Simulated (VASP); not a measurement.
# In3B2H3 (P6/mmm) in VASP: notebook

In3B2H3 is run at these levels: PBE; tasks: single point.

All numbers are computed with VASP 6.6.1; they aren't measurements. Logs are shortened: lines on timing, memory, paths and dates and some standing lists are left out, and cuts for length are marked.

### 1 The cell of the first run

It takes space group P6/mmm (No. 191, hexagonal). The conventional cell has a = 5.298 Å, b = 5.298 Å, c = 6.985 Å, α = 90.00°, β = 90.00°, γ = 120.00°. Within 2.9 Å of In (site symmetry 6/mmm) lie 2 B at 2.20 Å. Within 4.0 Å of In (site symmetry -6m2) lie 6 In at 3.06 Å and 2 H at 3.49 Å and 6 B at 3.77 Å. Within 1.7 Å of B (site symmetry 6mm) lie 1 H at 1.29 Å. H (site symmetry -6m2) has 6 H at 3.06 Å and 6 B at 3.32 Å and 2 In at 3.49 Å within 4.0 Å. H (site symmetry 6/mmm) has 2 B at 1.29 Å within 1.7 Å.

The cell was generated, and may not be a known phase.

### 2 Single point, PBE

File INCAR:

```
SYSTEM = In3B2H3
PREC = Accurate ; ENCUT = 500
EDIFF = 1E-6 ; ISMEAR = 0
SIGMA = 0.15 ; LREAL = .FALSE.
LASPH = .TRUE. ; NELM = 120
ALGO = Normal ; ISIF = 2
LWAVE = .FALSE. ; LCHARG = .TRUE.
GGA = PE ; LELF = .TRUE.
LVHAR = .TRUE. ; NBANDS = 34
GGA_COMPAT = .FALSE.
```

File KPOINTS:

```
Automatic mesh
0
G
  3 3 2
  0 0 0
```

File POSCAR:

```
In3B2H3
1.0
    5.2976257826      0.0000000038      0.0000000000
   -2.6488128945      4.5878785056      0.0000000000
    0.0000000000      0.0000000000      6.9847312674
In B H
3 2 3
Direct
    0.0000000000      0.0000000000      0.5000000000
    0.3333333333      0.6666666667      0.5000000000
    0.6666666667      0.3333333333      0.5000000000
    0.0000000000      0.0000000000      0.1852293966
    0.0000000000      0.0000000000      0.8147706034
    0.3333333333      0.6666666667      0.0000000000
    0.6666666667      0.3333333333      0.0000000000
    0.0000000000      0.0000000000      0.0000000000
```

Potentials or basis: VASP PAW PBE potentials, release 64 (In_d, B, H).

Run with:

```sh
cat potpaw_PBE.64/In_d/POTCAR potpaw_PBE.64/B/POTCAR potpaw_PBE.64/H/POTCAR > POTCAR
mpirun -np 1 vasp_std > vasp.out
```

OUTCAR:

```text
SYSTEM = In3B2H3
   PREC = Accurate
   ENCUT = 500
   EDIFF = 1E-6
   ISMEAR = 0
   LREAL = .FALSE.
   LASPH = .TRUE.
   NELM = 120
   ISIF = 2
   GGA = PE

 ion  position               nearest neighbor table
   1  0.000  0.000  0.500-   4 2.20   5 2.20   2 3.06   3 3.06   2 3.06   3 3.06   3 3.06   2 3.06

   2  0.333  0.667  0.500-   1 3.06   3 3.06   3 3.06   1 3.06   1 3.06   3 3.06
   3  0.667  0.333  0.500-   1 3.06   2 3.06   2 3.06   1 3.06   1 3.06   2 3.06
   4  0.000  0.000  0.185-   8 1.29   1 2.20
   5  0.000  0.000  0.815-   8 1.29   1 2.20
   6  0.333  0.667  0.000-
   7  0.667  0.333  0.000-
   8  0.000  0.000  0.000-   4 1.29   5 1.29

  LATTYP: Found a hexagonal cell.
 ALAT       =     5.2976257826
 C/A-ratio  =     1.3184644507

  Lattice vectors:

 A1 = (   5.2976257826,   0.0000000038,   0.0000000000)
 A2 = (  -2.6488128945,   4.5878785056,   0.0000000000)
 A3 = (   0.0000000000,   0.0000000000,   6.9847312674)

Analysis of symmetry for initial positions (statically):
=====================================================================
 Subroutine PRICEL returns:
 Original cell was already a primitive cell.

 Routine SETGRP: Setting up the symmetry group for a
 hexagonal supercell.

 Subroutine GETGRP returns: Found 24 space group operations
 (whereof 24 operations were pure point group operations)
 out of a pool of 24 trial point group operations.

The static configuration has the point symmetry D_6h.

Analysis of symmetry for dynamics (positions and initial velocities):
=====================================================================
 Subroutine PRICEL returns:
 Original cell was already a primitive cell.

 Routine SETGRP: Setting up the symmetry group for a
 hexagonal supercell.

 Subroutine GETGRP returns: Found 24 space group operations
 (whereof 24 operations were pure point group operations)
 out of a pool of 24 trial point group operations.

The dynamic configuration has the point symmetry D_6h.

 Subroutine INISYM returns: Found 24 space group operations
 (whereof 24 operations are pure point group operations),
 and found     1 'primitive' translations

----------------------------------------------------------------------------------------

                                     Primitive cell

  volume of cell :     169.7629

  direct lattice vectors                    reciprocal lattice vectors
     5.297625783  0.000000004  0.000000000     0.188763805  0.108982834  0.000000000
    -2.648812894  4.587878506  0.000000000    -0.000000000  0.217965667  0.000000000
     0.000000000  0.000000000  6.984731267     0.000000000  0.000000000  0.143169431

  length of vectors
     5.297625783  5.297625783  6.984731267     0.217965667  0.217965667  0.143169431

  position of ions in fractional coordinates (direct lattice)
     0.000000000  0.000000000  0.500000000
     0.333333333  0.666666667  0.500000000
     0.666666667  0.333333333  0.500000000
     0.000000000  0.000000000  0.185229397
     0.000000000  0.000000000  0.814770603
     0.333333333  0.666666667  0.000000000
     0.666666667  0.333333333  0.000000000
     0.000000000  0.000000000  0.000000000

  ion indices of the primitive-cell ions
   primitive index   ion index
                 1           1
                 2           2
                 3           3
                 4           4
                 5           5
                 6           6
                 7           7
                 8           8

----------------------------------------------------------------------------------------

 KPOINTS: Automatic mesh

Automatic generation of k-mesh.
 Grid dimensions read from file:
 generate k-points for:    3    3    2

 Generating k-lattice:

  Cartesian coordinates                     Fractional coordinates (reciprocal lattice)
     0.062921268  0.036327611  0.000000000     0.333333333 -0.000000000  0.000000000
    -0.000000000  0.072655222  0.000000000    -0.000000000  0.333333333  0.000000000
     0.000000000  0.000000000  0.071584715     0.000000000  0.000000000  0.500000000

  Length of vectors
     0.072655222  0.072655222  0.071584715

  Shift w.r.t. Gamma in fractional coordinates (k-lattice)
     0.000000000  0.000000000  0.000000000

 Subroutine IBZKPT returns following result:
 ===========================================

 Found      6 irreducible k-points:

 Following reciprocal coordinates:
            Coordinates               Weight
  0.000000  0.000000  0.000000      1.000000
  0.333333  0.000000  0.000000      6.000000
  0.333333  0.333333  0.000000      2.000000
  0.000000  0.000000  0.500000      1.000000
  0.333333  0.000000  0.500000      6.000000
  0.333333  0.333333  0.500000      2.000000
   k-points           NKPTS =      6   k-points in BZ     NKDIM =      6   number of bands    NBANDS=     34
   number of dos      NEDOS =    301   number of ions     NIONS =      8
   total plane-waves  NPLWV =  86400
   dimension x,y,z NGX =    40 NGY =   40 NGZ =   54
   dimension x,y,z NGXF=    80 NGYF=   80 NGZF=  108
   ions per type =               3   2   3
   NGX,Y,Z   is equivalent  to a cutoff of  12.55, 12.55, 12.85 a.u.
   NGXF,Y,Z  is equivalent  to a cutoff of  25.10, 25.10, 25.71 a.u.
 SYSTEM =  In3B2H3
   PREC   = accura    normal or accurate (medium, high low for compatibility)
   ISTART =      0    job   : 0-new  1-cont  2-samecut
   ICHARG =      2    charge: 1-file 2-atom 10-const
   ISPIN  =      1    spin polarized calculation?
   LNONCOLLINEAR =      F non collinear calculations
   LSORBIT =      F    spin-orbit coupling
   LASPH  =      T    aspherical Exc in radial PAW
   ENCUT  =  500.0 eV  36.75 Ry    6.06 a.u.   9.66  9.66 12.73*2*pi/ulx,y,z
   NELM   =    120;   NELMIN=  2; NELMDL= -5     # of ELM steps
   EDIFF  = 0.1E-05   stopping-criterion for ELM
   LREAL  =      F    real-space projection
   EDIFFG = 0.1E-04   stopping-criterion for IOM
   NSW    =      0    number of steps for IOM
   IBRION =     -1    ionic relax: 0-MD 1-quasi-New 2-CG
   NFREE  =      0    steps in history (QN), initial steepest desc. (CG)
   ISIF   =      2    stress and relaxation
   ISYM   =      2    0-nonsym 1-usesym 2-fastsym
   POTIM  = 0.5000    time-step for ionic-motion
   TEBEG  =    0.0;   TEEND  =   0.0 temperature during run
   PSTRESS=    0.0 pullay stress
   NELECT =      48.0000    total number of electrons
   NUPDOWN=      -1.0000    fix difference up-down
   EMIN   =  10.00;   EMAX   =-10.00  energy-range for DOS
   EFERMI =   0.00;   METHOD = LEGACY
   ISMEAR =     0;   SIGMA  =   0.15  broadening in eV -4-tet -1-fermi 0-gaus
   EFERMI_NEDOS =   21; number of points for ismear=-14 and -15
   IALGO  =     38    algorithm
   IMIX   =      4    mixing-type and parameters
     AMIX     =   0.40;   BMIX     =  1.00
     AMIX_MAG =   1.60;   BMIX_MAG =  1.00
  volume/ion in A,a.u.               =      21.22       143.20
  Fermi-wavevector in a.u.,A,eV,Ry     =   1.074503  2.030516 15.708696  1.154557
  Thomas-Fermi vector in A             =   2.210333
   LORBIT       =      0    0 simple, 1 ext, 2 COOP (PROOUT), +10 PAW based schemes
   GGA     = PE    functional components
   LHFCALC =     F    Hartree Fock is set to
   AEXX    =    0.0000 exact exchange contribution
   IVDW    =     0    specifies the selected vdW correction
   LEPSILON=     F    determine dielectric tensor
   LRPA    =     F    only Hartree local field effects (RPA)
 non-spin polarized calculation
 Gauss-broadening in eV      SIGMA  =   0.15
  energy-cutoff  :      500.00
  volume of cell :      169.76
 maximum number of plane-waves:      4334
 NGX is ok and might be reduce to    40

 number of electron      47.9999989 magnetization

 Free energy of the ion-electron system (eV)
  ---------------------------------------------------
  ext. energy  EPLUGINS =         0.00000000
  ---------------------------------------------------
  free energy    TOTEN  =       -18.24534632 eV

  energy without entropy =      -18.13982113  energy(sigma->0) =      -18.19258372

 E-fermi :   2.1750     XC(G=0):  -8.2275

 val. band max:        2.1529160123   @ k =   0.3333   0.3333   0.0000
 cond. band min:       2.1921016036   @ k =   0.3333   0.3333   0.0000
 fundamental gap:      0.0391855913
 Fermi energy:         2.1750017805

 k-point     1 :       0.0000    0.0000    0.0000
  band No.  band energies     occupation
      1     -13.1722      2.00000
      2     -12.8727      2.00000
      3     -12.8727      2.00000
      4     -12.8008      2.00000
      5     -12.8008      2.00000
      6     -12.6421      2.00000
[... 26 lines left out ...]
     33       5.1620      0.00000
     34       6.8519      0.00000

 k-point     2 :       0.3333    0.0000    0.0000
  band No.  band energies     occupation
      1     -13.1514      2.00000
      2     -13.0194      2.00000
      3     -12.9425      2.00000
      4     -12.8333      2.00000
      5     -12.7945      2.00000
      6     -12.7539      2.00000
[... 26 lines left out ...]
     33       5.8922      0.00000
     34       7.7414      0.00000

 k-point     3 :       0.3333    0.3333    0.0000
  band No.  band energies     occupation
      1     -13.1667      2.00000
      2     -13.0653      2.00000
      3     -13.0653      2.00000
      4     -12.8056      2.00000
      5     -12.8056      2.00000
      6     -12.7849      2.00000
[... 26 lines left out ...]
     33       5.6288      0.00000
     34       9.5628      0.00000

 k-point     4 :       0.0000    0.0000    0.5000
  band No.  band energies     occupation
      1     -13.1711      2.00000
      2     -12.8727      2.00000
      3     -12.8727      2.00000
      4     -12.8009      2.00000
      5     -12.8009      2.00000
      6     -12.6417      2.00000
[... 26 lines left out ...]
     33       7.4552      0.00000
     34       7.5559      0.00000

 k-point     5 :       0.3333    0.0000    0.5000
  band No.  band energies     occupation
      1     -13.1503      2.00000
      2     -13.0193      2.00000
      3     -12.9425      2.00000
      4     -12.8335      2.00000
      5     -12.7946      2.00000
      6     -12.7539      2.00000
[... 26 lines left out ...]
     33       7.1466      0.00000
     34       7.8164      0.00000

 k-point     6 :       0.3333    0.3333    0.5000
  band No.  band energies     occupation
      1     -13.1658      2.00000
      2     -13.0653      2.00000
      3     -13.0653      2.00000
      4     -12.8058      2.00000
      5     -12.8058      2.00000
      6     -12.7842      2.00000
[... 26 lines left out ...]
     33       7.9775      0.00000
     34       8.4771      0.00000

------------------------ aborting loop because EDIFF is reached ----------------------------------------

  FORCE on cell =-STRESS in cart. coord.  units (eV):
  Direction    XX          YY          ZZ          XY          YZ          ZX
  --------------------------------------------------------------------------------------
  -------------------------------------------------------------------------------------
  Total       -0.0055253     -0.0055253     -0.1711840     -0.0000000      0.0000000     -0.0000000
  in kB       -0.0521468     -0.0521468     -1.6155886     -0.0000000      0.0000000     -0.0000000
  external PRESSURE =      -0.5732940 kB  Pullay stress =       0.0000000 kB

 VOLUME and BASIS-vectors are now :
 -----------------------------------------------------------------------------
  energy-cutoff  :      500.00
  volume of cell :      169.76
      direct lattice vectors                 reciprocal lattice vectors
     5.297625783  0.000000004  0.000000000     0.188763805  0.108982834  0.000000000
    -2.648812894  4.587878506  0.000000000    -0.000000000  0.217965667  0.000000000
     0.000000000  0.000000000  6.984731267     0.000000000  0.000000000  0.143169431

 POSITION                                       TOTAL-FORCE (eV/Angst)
 -----------------------------------------------------------------------------------
      0.00000      0.00000      3.49237         0.000000     -0.000000      0.000000
     -0.00000      3.05859      3.49237        -0.000000      0.000000      0.000000
      2.64881      1.52929      3.49237         0.000000      0.000000      0.000000
      0.00000      0.00000      1.29378         0.000000     -0.000000     -0.000352
      0.00000      0.00000      5.69095         0.000000      0.000000      0.000352
     -0.00000      3.05859      0.00000         0.000000     -0.000000      0.000000
      2.64881      1.52929      0.00000         0.000000     -0.000000      0.000000
      0.00000      0.00000      0.00000         0.000000     -0.000000      0.000000
 -----------------------------------------------------------------------------------
    total drift:                               -0.000000      0.000000      0.000000

  FREE ENERGIE OF THE ION-ELECTRON SYSTEM (eV)
  ---------------------------------------------------
  free  energy   TOTEN  =       -18.2453463193 eV

  energy  without entropy=      -18.1398211302  energy(sigma->0) =      -18.19258372
```

Run time: 93 s. Hardware: 1 thread of Intel Xeon 8259CL, shared host; peak memory 0.28 GiB.

What came out:

- Free energy: -18.2453 eV
- Pressure: -0.1 GPa
- Band gap on the k mesh: zero (bands 24 and 25 overlap by 0.87 eV)

Levels at points of the mesh, in eV from the Fermi level:
```csv
k point,band 20,band 21,band 22,band 23,band 24,band 25,band 26,band 27,band 28,band 29
"(0.00, 0.00, 0.00)",-1.38,-1.38,-1.38,-1.17,-0.04,-0.04,0.51,0.77,1.25,1.25
"(0.00, 0.00, 0.50)",-1.51,-1.09,-1.09,-1.04,-0.82,-0.03,-0.03,0.12,0.12,0.41
```

Caveat: the k points lie up to 0.46 Å⁻¹ apart, too coarse for converged energies and pressures of a metal; spin-orbit coupling is left out, which moves the levels of the heavy elements.

### 3 Single point, PBE

This run uses another cell than the first one, of 21.96 Å³/atom.

File INCAR:

```
SYSTEM = In3B2H3
PREC = Accurate
ENCUT = 500
EDIFF = 1E-6
ISMEAR = 0
SIGMA = 0.15
LREAL = .FALSE.
LASPH = .TRUE.
NELM = 120
ALGO = Normal
ISIF = 2
LWAVE = .FALSE.
LCHARG = .FALSE.
GGA = PE
NBANDS = 34
GGA_COMPAT = .FALSE.
```

KPOINTS is that of step 2.

File POSCAR:

```
In3B2H3
1.0
    4.7536049243      0.0000000000      0.0000000000
   -2.3768024621      4.1167426240      0.0000000000
    0.0000000000      0.0000000000      8.9785617063
In B H
3 2 3
Direct
    0.0000000000      0.0000000000      0.3309491685
    0.0000000000      0.0000000000      0.6690508315
    0.0000000000      0.0000000000      0.0000000000
    0.3333333333      0.6666666667      0.5000000000
    0.6666666667      0.3333333333      0.5000000000
    0.5000000000      0.0000000000      0.5000000000
    0.0000000000      0.5000000000      0.5000000000
    0.5000000000      0.5000000000      0.5000000000
```

Potentials or basis: VASP PAW PBE potentials, release 64 (In_d, B, H).

Run with:

```sh
cat potpaw_PBE.64/In_d/POTCAR potpaw_PBE.64/B/POTCAR potpaw_PBE.64/H/POTCAR > POTCAR
mpirun -np 1 vasp_std > vasp.out
```

It took 97 s on 1 thread of Intel Xeon 8259CL, shared host; peak memory 0.29 GiB.

Results (log left out):

```yaml
Free_energy: -23.5365 eV
Pressure: -0.1 GPa
Largest_force: 0.010 eV/Å
Band_gap_on_the_k_mesh: zero (bands 24 and 25 overlap by 0.32 eV)
```

Forces in eV/Å, atoms in the order of the input:
```
In   0.000  0.000 -0.010
In   0.000  0.000  0.010
In   0.000  0.000  0.000
B    0.000  0.000  0.000
B    0.000  0.000  0.000
H    0.000  0.000  0.000
H    0.000  0.000  0.000
H    0.000  0.000  0.000
```

Stress tensor (GPa, compression positive):
```
-0.11  0.00  0.00
 0.00 -0.11  0.00
 0.00  0.00  0.01
```

Levels at points of the mesh, in eV from the Fermi level:
```csv
k point,band 20,band 21,band 22,band 23,band 24,band 25,band 26,band 27,band 28,band 29
"(0.00, 0.00, 0.00)",-5.05,-3.37,-2.67,-0.37,-0.30,-0.30,2.08,2.26,2.93,2.93
"(0.00, 0.00, 0.50)",-4.12,-3.42,-3.37,-0.33,-0.27,-0.27,1.64,2.25,2.48,2.48
```

Caveat: the k points lie up to 0.51 Å⁻¹ apart; spin-orbit coupling is left out, which moves the levels of the heavy elements.

The gap in the log of VASP goes by the Fermi energy; the results here count the filled bands.